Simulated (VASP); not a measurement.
# NbC7 (Fm-3m) in VASP: further runs

NbC7 is run at these levels: PBE; tasks: single point.

Program: VASP 6.6.1. These are calculated values, not measurements. Logs are shortened: lines on timing, memory, paths and dates and some standing lists are left out, and cuts for length are marked.

### 1 The cell of the first run

The structure is cubic, space group Fm-3m (No. 225). The conventional cell has a = 7.338 Å, b = 7.338 Å, c = 7.338 Å, α = 90.00°, β = 90.00°, γ = 90.00°. Nb (site symmetry m-3m) has 6 C at 2.11 Å within 2.8 Å. C (site symmetry 4mm) has 5 C at 1.56 to 2.20 Å and 1 Nb at 2.11 Å within 2.2 Å. C (site symmetry m-3m) has 6 C at 1.56 Å within 2.1 Å.

The cell was generated, and may not be a known phase.

### 2 Single point, PBE

Input file INCAR:

```
PREC = Accurate
ENCUT = 600
EDIFF = 1E-6
ISMEAR = 0
SIGMA = 0.2
LREAL = F
LASPH = T
NELM = 120
ALGO = Normal
ISIF = 2
LWAVE = F
LCHARG = F
GGA = PE
NBANDS = 30
GGA_COMPAT = F
```

Input file KPOINTS:

```
Automatic mesh
0
Gamma
  4 4 4
```

Input file POSCAR:

```
NbC7
1.0
    0.0000000000      3.6691725048      3.6691725048
    3.6691725048      0.0000000000      3.6691725048
    3.6691725048      3.6691725048      0.0000000000
Nb C
1 7
Direct
    0.5000000000      0.5000000000      0.5000000000
    0.7880698024      0.2119301976      0.2119301976
    0.2119301976      0.7880698024      0.7880698024
    0.2119301976      0.7880698024      0.2119301976
    0.7880698024      0.2119301976      0.7880698024
    0.2119301976      0.2119301976      0.7880698024
    0.7880698024      0.7880698024      0.2119301976
    0.0000000000      0.0000000000      0.0000000000
```

Potentials or basis: VASP PAW PBE potentials, release 64 (Nb_sv, C).

Run with:

```
$ cat potpaw_PBE.64/Nb_sv/POTCAR potpaw_PBE.64/C/POTCAR > POTCAR
$ mpirun -np 1 vasp_std > vasp.out
```

OUTCAR:

```text
PREC = Accurate
   ENCUT = 600
   EDIFF = 1E-6
   ISMEAR = 0
   LREAL = F
   LASPH = T
   NELM = 120
   ISIF = 2
   GGA = PE

 ion  position               nearest neighbor table
   1  0.500  0.500  0.500-   2 2.11   3 2.11   4 2.11   5 2.11   6 2.11   7 2.11
   2  0.788  0.212  0.212-   8 1.56   1 2.11
   3  0.212  0.788  0.788-   8 1.56   1 2.11
   4  0.212  0.788  0.212-   8 1.56   1 2.11
   5  0.788  0.212  0.788-   8 1.56   1 2.11
   6  0.212  0.212  0.788-   8 1.56   1 2.11
   7  0.788  0.788  0.212-   8 1.56   1 2.11
   8  0.000  0.000  0.000-   2 1.56   3 1.56   4 1.56   5 1.56   6 1.56   7 1.56

  LATTYP: Found a face centered cubic cell.
 ALAT       =     7.3383450096

  Lattice vectors:

 A1 = (   0.0000000000,   3.6691725048,   3.6691725048)
 A2 = (   3.6691725048,   0.0000000000,   3.6691725048)
 A3 = (   3.6691725048,   3.6691725048,   0.0000000000)

Analysis of symmetry for initial positions (statically):
=====================================================================
 Subroutine PRICEL returns:
 Original cell was already a primitive cell.

 Routine SETGRP: Setting up the symmetry group for a
 face centered cubic supercell.

 Subroutine GETGRP returns: Found 48 space group operations
 (whereof 48 operations were pure point group operations)
 out of a pool of 48 trial point group operations.

The static configuration has the point symmetry O_h .

Analysis of symmetry for dynamics (positions and initial velocities):
=====================================================================
 Subroutine PRICEL returns:
 Original cell was already a primitive cell.

 Routine SETGRP: Setting up the symmetry group for a
 face centered cubic supercell.

 Subroutine GETGRP returns: Found 48 space group operations
 (whereof 48 operations were pure point group operations)
 out of a pool of 48 trial point group operations.

The dynamic configuration has the point symmetry O_h .

 Subroutine INISYM returns: Found 48 space group operations
 (whereof 48 operations are pure point group operations),
 and found     1 'primitive' translations

----------------------------------------------------------------------------------------

                                     Primitive cell

  volume of cell :      98.7949

  direct lattice vectors                    reciprocal lattice vectors
     0.000000000  3.669172505  3.669172505    -0.136270508  0.136270508  0.136270508
     3.669172505  0.000000000  3.669172505     0.136270508 -0.136270508  0.136270508
     3.669172505  3.669172505  0.000000000     0.136270508  0.136270508 -0.136270508

  length of vectors
     5.188993519  5.188993519  5.188993519     0.236027443  0.236027443  0.236027443

  position of ions in fractional coordinates (direct lattice)
     0.500000000  0.500000000  0.500000000
     0.788069802  0.211930198  0.211930198
     0.211930198  0.788069802  0.788069802
     0.211930198  0.788069802  0.211930198
     0.788069802  0.211930198  0.788069802
     0.211930198  0.211930198  0.788069802
     0.788069802  0.788069802  0.211930198
     0.000000000  0.000000000  0.000000000

  ion indices of the primitive-cell ions
   primitive index   ion index
                 1           1
                 2           2
                 3           3
                 4           4
                 5           5
                 6           6
                 7           7
                 8           8

----------------------------------------------------------------------------------------

 KPOINTS: Automatic mesh

Automatic generation of k-mesh.
 Grid dimensions read from file:
 generate k-points for:    4    4    4

 Generating k-lattice:

  Cartesian coordinates                     Fractional coordinates (reciprocal lattice)
    -0.034067627  0.034067627  0.034067627     0.250000000  0.000000000  0.000000000
     0.034067627 -0.034067627  0.034067627     0.000000000  0.250000000  0.000000000
     0.034067627  0.034067627 -0.034067627     0.000000000  0.000000000  0.250000000

  Length of vectors
     0.059006861  0.059006861  0.059006861

  Shift w.r.t. Gamma in fractional coordinates (k-lattice)
     0.000000000  0.000000000  0.000000000

 Subroutine IBZKPT returns following result:
 ===========================================

 Found      8 irreducible k-points:

 Following reciprocal coordinates:
            Coordinates               Weight
  0.000000  0.000000  0.000000      1.000000
  0.250000  0.000000  0.000000      8.000000
  0.500000  0.000000  0.000000      4.000000
  0.250000  0.250000  0.000000      6.000000
  0.500000  0.250000  0.000000     24.000000
 -0.250000  0.250000  0.000000     12.000000
  0.500000  0.500000  0.000000      3.000000
 -0.250000  0.500000  0.250000      6.000000
   k-points           NKPTS =      8   k-points in BZ     NKDIM =      8   number of bands    NBANDS=     30
   number of dos      NEDOS =    301   number of ions     NIONS =      8
   total plane-waves  NPLWV =  74088
   dimension x,y,z NGX =    42 NGY =   42 NGZ =   42
   dimension x,y,z NGXF=    84 NGYF=   84 NGZF=   84
   ions per type =               1   7
   NGX,Y,Z   is equivalent  to a cutoff of  13.46, 13.46, 13.46 a.u.
   NGXF,Y,Z  is equivalent  to a cutoff of  26.91, 26.91, 26.91 a.u.
 SYSTEM =  unknown system
   PREC   = accura    normal or accurate (medium, high low for compatibility)
   ISTART =      0    job   : 0-new  1-cont  2-samecut
   ICHARG =      2    charge: 1-file 2-atom 10-const
   ISPIN  =      1    spin polarized calculation?
   LNONCOLLINEAR =      F non collinear calculations
   LSORBIT =      F    spin-orbit coupling
   LASPH  =      T    aspherical Exc in radial PAW
   ENCUT  =  600.0 eV  44.10 Ry    6.64 a.u.  10.36 10.36 10.36*2*pi/ulx,y,z
   NELM   =    120;   NELMIN=  2; NELMDL= -5     # of ELM steps
   EDIFF  = 0.1E-05   stopping-criterion for ELM
   LREAL  =      F    real-space projection
   EDIFFG = 0.1E-04   stopping-criterion for IOM
   NSW    =      0    number of steps for IOM
   IBRION =     -1    ionic relax: 0-MD 1-quasi-New 2-CG
   NFREE  =      0    steps in history (QN), initial steepest desc. (CG)
   ISIF   =      2    stress and relaxation
   ISYM   =      2    0-nonsym 1-usesym 2-fastsym
   POTIM  = 0.5000    time-step for ionic-motion
   TEBEG  =    0.0;   TEEND  =   0.0 temperature during run
   PSTRESS=    0.0 pullay stress
   NELECT =      41.0000    total number of electrons
   NUPDOWN=      -1.0000    fix difference up-down
   EMIN   =  10.00;   EMAX   =-10.00  energy-range for DOS
   EFERMI =   0.00;   METHOD = LEGACY
   ISMEAR =     0;   SIGMA  =   0.20  broadening in eV -4-tet -1-fermi 0-gaus
   EFERMI_NEDOS =   21; number of points for ismear=-14 and -15
   IALGO  =     38    algorithm
   IMIX   =      4    mixing-type and parameters
     AMIX     =   0.40;   BMIX     =  1.00
     AMIX_MAG =   1.60;   BMIX_MAG =  1.00
  volume/ion in A,a.u.               =      12.35        83.34
  Fermi-wavevector in a.u.,A,eV,Ry     =   1.221119  2.307580 20.288077  1.491132
  Thomas-Fermi vector in A             =   2.356313
   LORBIT       =      0    0 simple, 1 ext, 2 COOP (PROOUT), +10 PAW based schemes
   GGA     = PE    functional components
   LHFCALC =     F    Hartree Fock is set to
   AEXX    =    0.0000 exact exchange contribution
   IVDW    =     0    specifies the selected vdW correction
   LEPSILON=     F    determine dielectric tensor
   LRPA    =     F    only Hartree local field effects (RPA)
 non-spin polarized calculation
 Gauss-broadening in eV      SIGMA  =   0.20
  energy-cutoff  :      600.00
  volume of cell :       98.79
 maximum number of plane-waves:      3327
 NGX is ok and might be reduce to    42
   NGX = 21   NGY = 21   NGZ = 21

 number of electron      41.0000000 magnetization

 Free energy of the ion-electron system (eV)
  ---------------------------------------------------
  ext. energy  EPLUGINS =         0.00000000
  ---------------------------------------------------
  free energy    TOTEN  =       -51.42027071 eV

  energy without entropy =      -51.33844293  energy(sigma->0) =      -51.37935682

 E-fermi :   4.0013     XC(G=0): -10.0345

 val. band max:        3.9955519687   @ k =   0.2500   0.2500   0.0000
 cond. band min:       4.1502040918   @ k =   0.5000   0.2500   0.0000
 fundamental gap:      0.1546521231
 Fermi energy:         4.0012662645

 k-point     1 :       0.0000    0.0000    0.0000
  band No.  band energies     occupation
      1     -50.3061      2.00000
      2     -26.5203      2.00000
      3     -26.5203      2.00000
      4     -26.5203      2.00000
      5     -15.8077      2.00000
      6      -9.0082      2.00000
[... 22 lines left out ...]
     29       8.0918      0.00000
     30       8.0918      0.00000

 k-point     2 :       0.2500    0.0000    0.0000
  band No.  band energies     occupation
      1     -50.3061      2.00000
      2     -26.5224      2.00000
      3     -26.5206      2.00000
      4     -26.5206      2.00000
      5     -15.7689      2.00000
      6      -9.2652      2.00000
[... 22 lines left out ...]
     29       7.7266      0.00000
     30       7.7564      0.00000

 k-point     3 :       0.5000    0.0000    0.0000
  band No.  band energies     occupation
      1     -50.3060      2.00000
      2     -26.5244      2.00000
      3     -26.5208      2.00000
      4     -26.5208      2.00000
      5     -15.7291      2.00000
      6      -9.4922      2.00000
[... 154 lines left out ...]
     29       8.0492      0.00000
     30       8.1505      0.00000

 k-point     8 :      -0.2500    0.5000    0.2500
  band No.  band energies     occupation
      1     -50.3060      2.00000
      2     -26.5227      2.00000
      3     -26.5227      2.00000
      4     -26.5219      2.00000
      5     -15.7242      2.00000
      6      -9.2606      2.00000
[... 22 lines left out ...]
     29       8.8969      0.00000
     30       8.8976      0.00000

------------------------ aborting loop because EDIFF is reached ----------------------------------------

  FORCE on cell =-STRESS in cart. coord.  units (eV):
  Direction    XX          YY          ZZ          XY          YZ          ZX
  --------------------------------------------------------------------------------------
  -------------------------------------------------------------------------------------
  Total       -0.1838751     -0.1838751     -0.1838751      0.0000000      0.0000000     -0.0000000
  in kB       -2.9819422     -2.9819422     -2.9819422      0.0000000      0.0000000     -0.0000000
  external PRESSURE =      -2.9819422 kB  Pullay stress =       0.0000000 kB

 VOLUME and BASIS-vectors are now :
 -----------------------------------------------------------------------------
  energy-cutoff  :      600.00
  volume of cell :       98.79
      direct lattice vectors                 reciprocal lattice vectors
     0.000000000  3.669172505  3.669172505    -0.136270508  0.136270508  0.136270508
     3.669172505  0.000000000  3.669172505     0.136270508 -0.136270508  0.136270508
     3.669172505  3.669172505  0.000000000     0.136270508  0.136270508 -0.136270508

 POSITION                                       TOTAL-FORCE (eV/Angst)
 -----------------------------------------------------------------------------------
      3.66917      3.66917      3.66917        -0.000000     -0.000000      0.000000
      1.55522      3.66917      3.66917         0.043676     -0.000000      0.000000
      5.78313      3.66917      3.66917        -0.043676     -0.000000      0.000000
      3.66917      1.55522      3.66917         0.000000      0.043676      0.000000
      3.66917      5.78313      3.66917         0.000000     -0.043676      0.000000
      3.66917      3.66917      1.55522         0.000000     -0.000000      0.043676
      3.66917      3.66917      5.78313         0.000000     -0.000000     -0.043676
      0.00000      0.00000      0.00000         0.000000     -0.000000     -0.000000
 -----------------------------------------------------------------------------------
    total drift:                               -0.000000      0.000000      0.000000

  FREE ENERGIE OF THE ION-ELECTRON SYSTEM (eV)
  ---------------------------------------------------
  free  energy   TOTEN  =       -51.4202707059 eV

  energy  without entropy=      -51.3384429271  energy(sigma->0) =      -51.37935682
```

It took 46 s on 1 thread of Intel Xeon 8481C, shared host; peak memory 0.25 GiB.

What came out:

```
Free energy            : -51.4203 eV
Pressure               : -0.3 GPa
Largest force          : 0.044 eV/Å
Band gap on the k mesh : zero (an odd number of electrons rules out a gap without spin polarisation)
```

Forces in eV/Å, atoms in the order of the input:
```
Nb   0.000  0.000  0.000
C    0.044  0.000  0.000
C   -0.044  0.000  0.000
C    0.000  0.044  0.000
C    0.000 -0.044  0.000
C    0.000  0.000  0.044
C    0.000  0.000 -0.044
C    0.000  0.000  0.000
```

Levels at points of the mesh, in eV from the Fermi level:
```csv
k point,band 18,band 19,band 20,band 21,band 22,band 23
"(0.00, 0.00, 0.00)",-0.75,-0.75,1.02,1.02,1.02,1.19
"(0.50, 0.00, 0.00)",-2.11,-2.11,-2.10,1.26,1.26,1.69
"(0.50, 0.50, 0.00)",-0.92,-0.92,-0.80,-0.18,-0.01,0.25
```

Caveat: the k points lie up to 0.37 Å⁻¹ apart, too coarse for converged energies and pressures of a metal; an odd number of electrons without spin polarisation forces a metal; a magnetic or distorted state may lie lower.

### 3 Single point, PBE

This run uses another cell than the first one, of 8.23 Å³/atom.

Input file INCAR:

```
SYSTEM = NbC7
PREC     = Accurate       ! precision mode
ENCUT    = 600            ! plane-wave cutoff, eV
EDIFF    = 1E-6           ! SCF threshold, eV
ISMEAR   = 0              ! smearing method
SIGMA    = 0.2            ! smearing width, eV
LREAL    = .False.        ! projectors in reciprocal space
LASPH    = .True.         ! aspherical terms in the spheres
NELM     = 120            ! most SCF steps
ALGO     = Normal         ! electronic algorithm
ISIF     = 2              ! what is computed and relaxed
LWAVE    = .False.        ! write WAVECAR
LCHARG   = .True.         ! write CHGCAR
GGA      = PE             ! functional
LELF     = .True.         ! ELF
LVHAR    = .True.       
NBANDS   = 30             ! bands
GGA_COMPAT= .False.
```

Input file KPOINTS:

```
Automatic mesh
0
Gamma
  4 4 4
  0 0 0
```

Input file POSCAR:

```
NbC7
1.0
    0.0000000000      3.2052140504      3.2052140504
    3.2052140504      0.0000000000      3.2052140504
    3.2052140504      3.2052140504      0.0000000000
Nb C
1 7
Direct
    0.0000000000      0.0000000000      0.0000000000
    0.5000000000      0.0000000000      0.0000000000
    0.0000000000      0.5000000000      0.5000000000
    0.0000000000      0.5000000000      0.0000000000
    0.5000000000      0.0000000000      0.5000000000
    0.0000000000      0.0000000000      0.5000000000
    0.5000000000      0.5000000000      0.0000000000
    0.5000000000      0.5000000000      0.5000000000
```

Potentials or basis: VASP PAW PBE potentials, release 64 (Nb_sv, C).

Run with:

```
$ cat potpaw_PBE.64/Nb_sv/POTCAR potpaw_PBE.64/C/POTCAR > POTCAR
$ mpirun -np 1 vasp_std > vasp.out
```

Run time: 27 s. Hardware: 1 thread of Intel Xeon 8481C, shared host; peak memory 0.2 GiB.

The run converged. Its results:

| Property | Result |
| --- | --- |
| Free energy | -49.2956 eV |
| Pressure | -0.7 GPa |
| Band gap on the k mesh | zero (an odd number of electrons rules out a gap without spin polarisation) |

Levels at points of the mesh, in eV from the Fermi level:
```csv
k point,band 16,band 17,band 18,band 19,band 20,band 21,band 22,band 23,band 24,band 25
"(0.00, 0.00, 0.00)",-4.66,-4.66,-4.66,1.20,1.20,1.20,3.04,3.04,3.13,3.13
"(0.50, 0.00, 0.00)",-2.47,-2.47,-1.42,-1.27,-1.27,0.40,0.91,0.91,0.92,2.31
"(0.50, 0.50, 0.00)",-2.34,-2.34,-1.72,-1.72,-1.21,-0.62,-0.59,0.03,0.03,2.38
```

Caveat: the k points lie up to 0.42 Å⁻¹ apart, too coarse for converged energies and pressures of a metal; an odd number of electrons without spin polarisation forces a metal; a magnetic or distorted state may lie lower.

(Part 1 of 2 ends here.)

The gap in the log of VASP goes by the Fermi energy; the results here count the filled bands.